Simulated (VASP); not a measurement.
# Al14InN16 (a cell with a defect) in VASP: a series of runs

Al14InN16 (a cell with a defect) is run at these levels: LDA, PBE; tasks: single point.

All numbers are computed with VASP 6.6.1; they aren't measurements. Logs are shortened: lines on timing, memory, paths and dates and some standing lists are left out, and cuts for length are marked.

## 1. The cell of the first run

The cell holds a defect, 31 atoms: a = 6.260 Å, b = 6.260 Å, c = 10.035 Å, α = 90.00°, β = 90.00°, γ = 120.00°.

## 2. Single point, LDA

Contents of INCAR:

```
SYSTEM = Al14InN16
PREC     = Accurate       ! precision mode
ENCUT    = 520            ! plane-wave cutoff, eV
EDIFF    = 1E-6           ! SCF threshold, eV
ISMEAR   = -1             ! smearing method
SIGMA    = 0.01           ! smearing width, eV
LREAL    = Auto         
LASPH    = .True.         ! aspherical terms in the spheres
NELM     = 120            ! most SCF steps
ALGO     = Normal         ! electronic algorithm
ISIF     = 2              ! what is computed and relaxed
LWAVE    = .False.        ! write WAVECAR
LCHARG   = .True.         ! write CHGCAR
LELF     = .True.         ! ELF
LVHAR    = .True.       
NELECT   = 138.0        
NBANDS   = 88             ! bands
GGA_COMPAT= .False.
```

Contents of KPOINTS:

```
Automatic mesh
0
Gamma
  1 1 1
  0.25 0.25 0.25
```

Contents of POSCAR:

```
Al14InN16
1.0
    6.2595139100      0.0000000600      0.0000000000
   -3.1297570100      5.4208980300      0.0000000000
    0.0000000000      0.0000000000     10.0348065900
In N Al
1 16 14
Direct
    0.3244707600      0.1757531100      0.2743505000
    0.3409705400      0.1592314500      0.4774956500
    0.1542776000      0.3457568300      0.1740169300
    0.3354120300      0.1647485200      0.9361948400
    0.1673805200      0.3329092400      0.7192364400
    0.3424684400      0.6800952900      0.4326451000
    0.1531184700      0.8147293600      0.1829918800
    0.3379492800      0.6773071900      0.9389995500
    0.1650543400      0.8224041400      0.6937710500
    0.8197918200      0.1573279300      0.4326786300
    0.6855335900      0.3471150900      0.1829955000
    0.8229787900      0.1622923200      0.9389967000
    0.6775637400      0.3348141200      0.6938388400
    0.8351292700      0.6648199900      0.4407579700
    0.6678574300      0.8322291600      0.1867650200
    0.8309446300      0.6691229000      0.9370281300
    0.6691123700      0.8308234900      0.6889885900
    0.3322875200      0.1677682100      0.7303742500
    0.1663858600      0.3337986500      0.9832956200
    0.3278063300      0.6656478000      0.2527378400
    0.1737909000      0.8219641800      0.5019326700
    0.3341124600      0.6613133300      0.7472112400
    0.1679631900      0.8359854400      0.9971330400
    0.8346456000      0.1725085700      0.2528126100
    0.6781107400      0.3261940700      0.5019783600
    0.8388909900      0.1660018700      0.7471766500
    0.6642091200      0.3322026300      0.9971418100
    0.8332193000      0.6671008800      0.2514784900
    0.6643575900      0.8354562500      0.4925995600
    0.8338006100      0.6662356200      0.7478597200
    0.6658742400      0.8343827000      1.0002616900
```

Potentials or basis: VASP PAW LDA potentials, release 64 (In_d, N, Al).

The run is started by

```
cat potpaw_LDA.64/In_d/POTCAR potpaw_LDA.64/N/POTCAR potpaw_LDA.64/Al/POTCAR > POTCAR
mpirun -np 1 vasp_std > vasp.out
```

OUTCAR:

```text
SYSTEM = Al14InN16
   PREC = Accurate
   ENCUT = 520
   EDIFF = 1E-6
   ISMEAR = -1
   LREAL = Auto
   LASPH = .True.
   NELM = 120
   ISIF = 2
   NELECT = 138.0

 ion  position               nearest neighbor table
   1  0.324  0.176  0.274-   2 2.05   3 2.10   7 2.16  11 2.16  25 2.99  21 2.99  24 3.06  20 3.06
                            28 3.14  28 3.14  20 3.21  24 3.21  27 3.34  23 3.34  19 3.39
   2  0.341  0.159  0.477-  25 1.84  21 1.84   1 2.05  18 2.54
   3  0.154  0.346  0.174-  24 1.91  20 1.91  19 1.92   1 2.10
   4  0.335  0.165  0.936-  23 1.88  27 1.88  19 1.89  18 2.07
   5  0.167  0.333  0.719-  18 1.79  22 1.80  26 1.80
   6  0.342  0.680  0.433-  20 1.81  21 1.82  29 1.85
   7  0.153  0.815  0.183-  28 1.87  23 1.87  20 1.89   1 2.16
   8  0.338  0.677  0.939-  23 1.88  31 1.88  19 1.91  22 1.93
   9  0.165  0.822  0.694-  22 1.87  30 1.88  18 1.91  21 1.93
  10  0.820  0.157  0.433-  24 1.81  25 1.82  29 1.85
  11  0.686  0.347  0.183-  28 1.87  27 1.87  24 1.89   1 2.16
  12  0.823  0.162  0.939-  27 1.88  31 1.88  19 1.91  26 1.93
  13  0.678  0.335  0.694-  26 1.87  30 1.88  18 1.91  25 1.93
  14  0.835  0.665  0.441-  28 1.90  29 1.92  25 1.94  21 1.94
  15  0.668  0.832  0.187-  31 1.87  28 1.91  20 1.96  24 1.96
  16  0.831  0.669  0.937-  30 1.90  31 1.90  27 1.92  23 1.92
[... 15 lines left out ...]
  25  0.678  0.326  0.502-  10 1.82   2 1.84  13 1.93  14 1.94  18 2.96   1 2.99  24 3.01  26 3.01
                            29 3.03  30 3.08  21 3.10  28 3.12  21 3.16  29 3.23
  26  0.839  0.166  0.747-   5 1.80  13 1.87  17 1.91  12 1.93  19 2.96  25 3.01  18 3.09  22 3.10
                            31 3.11  30 3.11  27 3.12  29 3.12  30 3.15  22 3.16  18 3.18
  27  0.664  0.332  0.997-  11 1.87  12 1.88   4 1.88  16 1.92  30 3.09  23 3.11  26 3.12  31 3.12
                            19 3.12  24 3.13  28 3.13  31 3.14  19 3.14  23 3.15  18 3.23   1 3.34
  28  0.833  0.667  0.251-   7 1.87  11 1.87  14 1.90  15 1.91  29 3.03  24 3.10  20 3.10  31 3.11
                            21 3.12  25 3.12  23 3.13  27 3.13   1 3.14   1 3.14  20 3.16  24 3.16
  29  0.664  0.835  0.493-  10 1.85   6 1.85  14 1.92  17 1.97  20 3.02  24 3.02  21 3.03  25 3.03
                            28 3.03  22 3.12  26 3.12  30 3.15  25 3.23  21 3.23
  30  0.834  0.666  0.748-   9 1.88  13 1.88  17 1.88  16 1.90  25 3.08  21 3.08  27 3.09  23 3.09
                            26 3.11  22 3.11  31 3.12  18 3.13  18 3.13  22 3.15  26 3.15  29 3.15
  31  0.666  0.834  0.000-  15 1.87  12 1.88   8 1.88  16 1.90  28 3.11  26 3.11  22 3.11  30 3.12
                            27 3.12  23 3.12  20 3.13  24 3.13  19 3.13  19 3.13  23 3.14  27 3.14

  LATTYP: Found a hexagonal cell.
 ALAT       =     6.2595139100
 C/A-ratio  =     1.6031287308

  Lattice vectors:

 A1 = (   6.2595139100,   0.0000000600,   0.0000000000)
 A2 = (  -3.1297570100,   5.4208980300,   0.0000000000)
 A3 = (   0.0000000000,   0.0000000000,  10.0348065900)

Analysis of symmetry for initial positions (statically):
=====================================================================
 Subroutine PRICEL returns:
 Original cell was already a primitive cell.

 Routine SETGRP: Setting up the symmetry group for a
 hexagonal supercell.

 Subroutine GETGRP returns: Found  1 space group operations
 (whereof  1 operations were pure point group operations)
 out of a pool of 24 trial point group operations.

The static configuration has the point symmetry C_1 .

Analysis of symmetry for dynamics (positions and initial velocities):
=====================================================================
 Subroutine PRICEL returns:
 Original cell was already a primitive cell.

 Routine SETGRP: Setting up the symmetry group for a
 hexagonal supercell.

 Subroutine GETGRP returns: Found  1 space group operations
 (whereof  1 operations were pure point group operations)
 out of a pool of 24 trial point group operations.

The dynamic configuration has the point symmetry C_1 .

 Subroutine INISYM returns: Found  1 space group operations
 (whereof  1 operations are pure point group operations),
 and found     1 'primitive' translations

----------------------------------------------------------------------------------------

                                     Primitive cell

  volume of cell :     340.5029

  direct lattice vectors                    reciprocal lattice vectors
     6.259513910  0.000000060  0.000000000     0.159756813  0.092235641  0.000000000
    -3.129757010  5.420898030  0.000000000    -0.000000002  0.184471279  0.000000000
     0.000000000  0.000000000 10.034806590     0.000000000  0.000000000  0.099653141

  length of vectors
     6.259513910  6.259513910 10.034806590     0.184471279  0.184471279  0.099653141

[... 78 lines left out ...]
     0.159756813  0.092235641  0.000000000     1.000000000  0.000000000  0.000000000
    -0.000000002  0.184471279  0.000000000     0.000000000  1.000000000  0.000000000
     0.000000000  0.000000000  0.099653141     0.000000000  0.000000000  1.000000000

  Length of vectors
     0.184471279  0.184471279  0.099653141

  Shift w.r.t. Gamma in fractional coordinates (k-lattice)
     0.250000000  0.250000000  0.250000000

 Subroutine IBZKPT returns following result:
 ===========================================

 Found      6 irreducible k-points:

 Following reciprocal coordinates:
            Coordinates               Weight
  0.250000  0.250000  0.250000      2.000000
 -0.250000  0.500000  0.250000      2.000000
  0.500000  0.250000  0.250000      2.000000
 -0.250000 -0.250000  0.250000      2.000000
  0.250000  0.500000  0.250000      2.000000
  0.500000 -0.250000  0.250000      2.000000
   k-points           NKPTS =      6   k-points in BZ     NKDIM =      6   number of bands    NBANDS=     88
   number of dos      NEDOS =    301   number of ions     NIONS =     31
   total plane-waves  NPLWV = 184320
   dimension x,y,z NGX =    48 NGY =   48 NGZ =   80
   dimension x,y,z NGXF=    96 NGYF=   96 NGZF=  160
   ions per type =               1  16  14
   NGX,Y,Z   is equivalent  to a cutoff of  12.75, 12.75, 13.25 a.u.
   NGXF,Y,Z  is equivalent  to a cutoff of  25.50, 25.50, 26.51 a.u.
 SYSTEM =  Al14InN16
   PREC   = accura    normal or accurate (medium, high low for compatibility)
   ISTART =      0    job   : 0-new  1-cont  2-samecut
   ICHARG =      2    charge: 1-file 2-atom 10-const
   ISPIN  =      1    spin polarized calculation?
   LNONCOLLINEAR =      F non collinear calculations
   LSORBIT =      F    spin-orbit coupling
   LASPH  =      T    aspherical Exc in radial PAW
   ENCUT  =  520.0 eV  38.22 Ry    6.18 a.u.  11.64 11.64 18.66*2*pi/ulx,y,z
   NELM   =    120;   NELMIN=  2; NELMDL= -5     # of ELM steps
   EDIFF  = 0.1E-05   stopping-criterion for ELM
   LREAL  =      T    real-space projection
   EDIFFG = 0.1E-04   stopping-criterion for IOM
   NSW    =      0    number of steps for IOM
   IBRION =     -1    ionic relax: 0-MD 1-quasi-New 2-CG
   NFREE  =      0    steps in history (QN), initial steepest desc. (CG)
   ISIF   =      2    stress and relaxation
   ISYM   =      2    0-nonsym 1-usesym 2-fastsym
   POTIM  = 0.5000    time-step for ionic-motion
   TEBEG  =    0.0;   TEEND  =   0.0 temperature during run
   PSTRESS=    0.0 pullay stress
   NELECT =     138.0000    total number of electrons
   NUPDOWN=      -1.0000    fix difference up-down
   EMIN   =  10.00;   EMAX   =-10.00  energy-range for DOS
   EFERMI =   0.00;   METHOD = LEGACY
   ISMEAR =    -1;   SIGMA  =   0.01  broadening in eV -4-tet -1-fermi 0-gaus
   EFERMI_NEDOS =   21; number of points for ismear=-14 and -15
   IALGO  =     38    algorithm
   IMIX   =      4    mixing-type and parameters
     AMIX     =   0.40;   BMIX     =  1.00
     AMIX_MAG =   1.60;   BMIX_MAG =  1.00
  volume/ion in A,a.u.               =      10.98        74.12
  Fermi-wavevector in a.u.,A,eV,Ry     =   1.211512  2.289425 19.970092  1.467760
  Thomas-Fermi vector in A             =   2.347025
   LORBIT       =      0    0 simple, 1 ext, 2 COOP (PROOUT), +10 PAW based schemes
   GGA     = CA    functional components
   LHFCALC =     F    Hartree Fock is set to
   AEXX    =    0.0000 exact exchange contribution
   IVDW    =     0    specifies the selected vdW correction
   LEPSILON=     F    determine dielectric tensor
   LRPA    =     F    only Hartree local field effects (RPA)
 non-spin polarized calculation
  energy-cutoff  :      520.00
  volume of cell :      340.50
 maximum number of plane-waves:      9148
 NGX is ok and might be reduce to    48
   NGX = 23   NGY = 23   NGZ = 37

 number of electron     138.0000004 magnetization

 Free energy of the ion-electron system (eV)
  ---------------------------------------------------
  ext. energy  EPLUGINS =         0.00000000
  ---------------------------------------------------
  free energy    TOTEN  =      -227.75487195 eV

  energy without entropy =     -227.75487195  energy(sigma->0) =     -227.75487195

 E-fermi :   7.2022     XC(G=0): -11.2256

 val. band max:        6.8998835660   @ k =   0.5000   0.2500   0.2500
 cond. band min:      10.3123877023   @ k =   0.2500   0.2500   0.2500
 fundamental gap:      3.4125041363
 Fermi energy:         7.2022034175

 k-point     1 :       0.2500    0.2500    0.2500
  band No.  band energies     occupation
      1      -9.2434      2.00000
      2      -8.8030      2.00000
      3      -8.5911      2.00000
      4      -8.5165      2.00000
      5      -8.3032      2.00000
      6      -8.2118      2.00000
[... 493 lines left out ...]
     80      12.4735      0.00000
     81      12.5874      0.00000
 [bands above 81 left out]

------------------------ aborting loop because EDIFF is reached ----------------------------------------

  FORCE on cell =-STRESS in cart. coord.  units (eV):
  Direction    XX          YY          ZZ          XY          YZ          ZX
  --------------------------------------------------------------------------------------
  -------------------------------------------------------------------------------------
  Total       23.4836131     22.1507595     25.8265438     -1.1119016     -1.2891777      2.1962683
  in kB      110.4980575    104.2265466    121.5223103     -5.2318594     -6.0660015     10.3341587
  external PRESSURE =     112.0823048 kB  Pullay stress =       0.0000000 kB

 VOLUME and BASIS-vectors are now :
 -----------------------------------------------------------------------------
  energy-cutoff  :      520.00
  volume of cell :      340.50
      direct lattice vectors                 reciprocal lattice vectors
     6.259513910  0.000000060  0.000000000     0.159756813  0.092235641  0.000000000
    -3.129757010  5.420898030  0.000000000    -0.000000002  0.184471279  0.000000000
     0.000000000  0.000000000 10.034806590     0.000000000  0.000000000  0.099653141

 POSITION                                       TOTAL-FORCE (eV/Angst)
 -----------------------------------------------------------------------------------
      1.48096      0.95274      2.75305        -0.029367      0.021312     -0.019375
      1.63595      0.86318      4.79158         0.371937     -0.226195     -0.238457
     -0.11643      1.87431      1.74623        -0.167040      0.107473      0.169217
      1.58389      0.89308      9.39453         0.199711     -0.115434      0.061047
      0.00580      1.80467      7.21740        -0.243576      0.129000      0.232799
      0.01515      3.68673      4.34151         0.105736      0.154251     -0.019062
[... 23 lines left out ...]
      3.13403      3.61160      7.50463         0.147876     -0.092112      0.024022
      1.55663      4.52310      0.00263        -0.115544      0.064034      0.018753
 -----------------------------------------------------------------------------------
    total drift:                               -0.007723      0.005213     -0.003358

  FREE ENERGIE OF THE ION-ELECTRON SYSTEM (eV)
  ---------------------------------------------------
  free  energy   TOTEN  =      -227.7548719460 eV

  energy  without entropy=     -227.7548719460  energy(sigma->0) =     -227.75487195
```

Wall time 9.7 min (1 thread of Intel Xeon (Emerald Rapids), shared host); peak memory 0.4 GiB.

Results:

| Item | Value |
| --- | --- |
| Free energy | -227.7549 eV |
| Largest force | 0.496 eV/Å |

Forces on the atoms (eV/Å):
```
In  -0.029  0.021 -0.019
N    0.372 -0.226 -0.238
N   -0.167  0.107  0.169
N    0.200 -0.115  0.061
N   -0.244  0.129  0.233
N    0.106  0.154 -0.019
N    0.026  0.210  0.027
N    0.183 -0.139 -0.046
N   -0.160  0.130 -0.008
N   -0.080 -0.160 -0.016
N   -0.171 -0.127  0.030
N    0.207 -0.095 -0.049
N   -0.189  0.088 -0.016
N    0.125 -0.068 -0.216
N   -0.109  0.071  0.019
N    0.149 -0.079 -0.007
N   -0.170  0.108 -0.106
Al   0.133 -0.078 -0.006
Al  -0.124  0.074  0.008
Al   0.091 -0.078 -0.010
Al  -0.085  0.163  0.025
Al   0.094 -0.120  0.013
Al  -0.101  0.081  0.020
Al   0.106 -0.053 -0.015
Al  -0.178 -0.006  0.023
Al   0.153 -0.025  0.014
Al  -0.121  0.043  0.020
Al   0.069 -0.051  0.035
Al  -0.116  0.067  0.033
Al   0.148 -0.092  0.024
Al  -0.116  0.064  0.019
```

Caveat: the k points lie up to 0.58 Å⁻¹ apart; the cell carries a net charge on a neutralising background, which shifts energy and pressure; the cell is charged against a uniform background, so pressure and absolute levels hang on convention; spin-orbit coupling is left out, which moves the levels of the heavy elements.

[end of part 1 of 3]
